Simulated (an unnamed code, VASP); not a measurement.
**SiC in VASP and in the unnamed code**

```
Si C
1.0
     3.07520    0.00000    0.00000
    -1.53760    2.66320    0.00000
     0.00000    0.00000    5.04817
Si C
2 2
Direct
  0.33333 0.66667 0.00460
  0.66667 0.33333 0.50460
  0.26079 0.61356 0.34078
  0.66667 0.33333 0.88040
```

Alike in both runs: task single point; functional r2SCAN; k mesh 12 × 12 × 6; occupations gaussian, width 0.05 eV; no spin polarisation.

|  | VASP | unnamed code |
| --- | --- | --- |
| version | VASP 6.6.1 | unnamed code |
| potentials or method | VASP PAW PBE potentials, release 64 (Si, C) | scalar-relativistic, plane waves, PAW |
| plane-wave cutoff (eV) | 520 | 500 |
| valence electrons in the cell | 16 | 16 |

The unnamed code gave:

* gap on the k mesh at the Fermi level (eV): 1.51
* least direct gap on the mesh (eV): 3.97
* pressure (GPa): 5.6
* traceless stress, the component that is largest in VASP (GPa): 10.30
* rms of the force components (eV/Å): 2.282

Question: What did VASP give for the same quantities?

Answer: gap on the k mesh at the Fermi level (eV): 1.51; least direct gap on the mesh (eV): 3.98; pressure (GPa): 5.3; traceless stress, the component that is largest in VASP (GPa): 10.24; rms of the force components (eV/Å): 2.277.

VASP's potentials were made for PBE, not for r2SCAN. Atom by atom the forces differ by 0.009 eV/Å (rms over components). The functional is the same, so the differences come from potentials, cutoffs and numerics.

Run times:

- unnamed code: 21 s of wall time on 2 threads of a virtual AMD Turin (Zen 5), started by `dft run input.yaml --threads 2 --pin off --max-ram 5120MiB --backend cpu --events-out ev --progress --plain --runs-dir out`.

Each time is that of a single run on a host shared with other jobs, which can slow it. A run may also have computed things that aren't shown. The unnamed code was a development build.
